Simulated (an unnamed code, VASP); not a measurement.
# NiO2 in VASP and in the unnamed code

```
Ni O
1.0
     2.40421   -1.38806    0.00140
     2.40421    1.38806    0.00140
    -1.58265    0.00000    4.62946
Ni O
1 2
Direct
  0.00000 0.00000 0.00000
  0.73335 0.73335 0.20300
  0.26665 0.26665 0.79700
```

Alike in both runs: functional r2SCAN; k mesh 8 × 8 × 4; occupations gaussian, width 0.1 eV; no spin polarisation.

The unnamed code relaxed the structure, and its values are those at the end. VASP's run is a single point on that final structure, the one shown.

```csv
,VASP,unnamed code
version,VASP 6.6.1,unnamed code
potentials or method,"VASP PAW PBE potentials, release 64 (Ni, O), cutoff 520 eV","scalar-relativistic, plane waves, PAW"
valence electrons in the cell,22,30
```

VASP gave:

| Quantity | Value |
| --- | --- |
| gap on the k mesh at the Fermi level (eV) | 1.42 |
| least direct gap on the mesh (eV) | 1.63 |
| pressure (GPa) | 1.4 |
| rms of the force components (eV/Å) | 0.057 |

Q: Which values does the unnamed code return?

A: gap on the k mesh at the Fermi level (eV): 1.49; least direct gap on the mesh (eV): 1.70; pressure (GPa): -0.1; rms of the force components (eV/Å): 0.006.

VASP's potentials were made for PBE, not for r2SCAN. With one functional, cell and mesh, what is left measures potentials, basis and numerics. VASP's potentials hold 22 valence electrons a cell and the unnamed code's 30, so a difference there can come from the potentials and not from the codes.
